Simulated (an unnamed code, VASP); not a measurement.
**In in VASP and in the unnamed code**

```
CELL_PARAMETERS angstrom
-1.65735 1.65735 2.52222
1.65735 -1.65735 2.52222
1.65735 1.65735 -2.52222
ATOMIC_POSITIONS crystal
In 0.00000 0.00000 0.00000
```

Alike in both runs: task single point; functional PBE0; k mesh 8 × 8 × 8; occupations fermi-dirac, width 0.05 eV; no spin polarisation.

|  | VASP | unnamed code |
| --- | --- | --- |
| version | VASP 6.6.1 | unnamed code |
| potentials or method | VASP PAW PBE potentials, release 64 (In_d) | unnamed-code PAW |
| plane-wave cutoff (eV) | 520 | 420 |
| valence electrons in the cell | 13 | 13 |

```tsv
	VASP	unnamed code	unnamed code less VASP
gap on the k mesh at the Fermi level (eV)	none	none	-
pressure (GPa)	-2.0	-1.8	+0.20
traceless stress, the component that is largest in VASP (GPa)	3.01	3.03	+0.019
```

A gap of «none» marks a metal or a gap that the smearing closes. The functional is the same, so the differences come from potentials, cutoffs and numerics.

Cost of the runs:

|  | VASP | unnamed code |
| --- | --- | --- |
| wall time | not given | 25 s |
| run on | 2 cores (one MPI rank each) | 2 threads |
| processor | Intel Xeon Platinum 8488C (Sapphire Rapids) | AMD EPYC 7R13 (Zen 3) |
| GPUs | none | 1 NVIDIA H100 GPU |
| launch command | `mpirun -np 2 vasp_std > vasp.out` | not recorded |

Each time is that of a single run on a shared host, so it is rough. A run may also have computed things that aren't shown. The unnamed code was a development build. These times show the scale of the cost.
